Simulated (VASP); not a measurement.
Here is a VASP 6.6.1 calculation.

File INCAR:

```
PREC = Accurate ; ENCUT = 600
EDIFF = 1E-6 ; ISMEAR = 0
SIGMA = 0.1 ; LREAL = False
LASPH = True ; NELM = 120
ALGO = Normal ; ISIF = 2
LWAVE = False ; LCHARG = True
GGA = PE ; LELF = True
LVHAR = True ; NBANDS = 50
GGA_COMPAT = False
```

The input KPOINTS:

```
Automatic mesh
0
Gamma
  4 4 6
```

The input POSCAR:

```
Sc2NO2
1.0
    6.4860797200      0.0000000000      0.0000000000
    0.0000000000      6.4860797200      0.0000000000
    0.0000000000      0.0000000000      3.0671943800
Sc N O
4 2 4
Direct
    0.3312167500      0.1687832500      0.0000000000
    0.6687832500      0.8312167500      0.0000000000
    0.1687832500      0.6687832500      0.0000000000
    0.8312167500      0.3312167500      0.0000000000
    0.0000000000      0.0000000000      0.5000000000
    0.5000000000      0.5000000000      0.5000000000
    0.1296347300      0.3703652700      0.5000000000
    0.8703652700      0.6296347300      0.5000000000
    0.3703652700      0.8703652700      0.5000000000
    0.6296347300      0.1296347300      0.5000000000
```

Potentials or basis: VASP PAW PBE potentials, release 64 (Sc_sv, N, O).

The run is started by

```bash
$ cat potpaw_PBE.64/Sc_sv/POTCAR potpaw_PBE.64/N/POTCAR potpaw_PBE.64/O/POTCAR > POTCAR
$ mpirun -np 1 vasp_std > vasp.out
```

Task: What does it give for the largest force?

Result: 0.812 eV/Å.

Task: Estimate the pressure.

Result: -24.2 GPa.

Task: Predict the band gap on the k mesh.

Result: Zero (bands 39 and 40 overlap by 0.96 eV).

Stress tensor (GPa, compression positive):
```
-17.66   0.00   0.00
  0.00 -17.66   0.00
  0.00   0.00 -37.35
```

Caveat: the stress differs along the axes, from -37 to -18 GPa.

Cost: the PBE single point behind this (10 atoms in its input) needed 4.9 min (wall time) on one MPI rank of AMD EPYC 9755. The host was shared, so the time is rough.
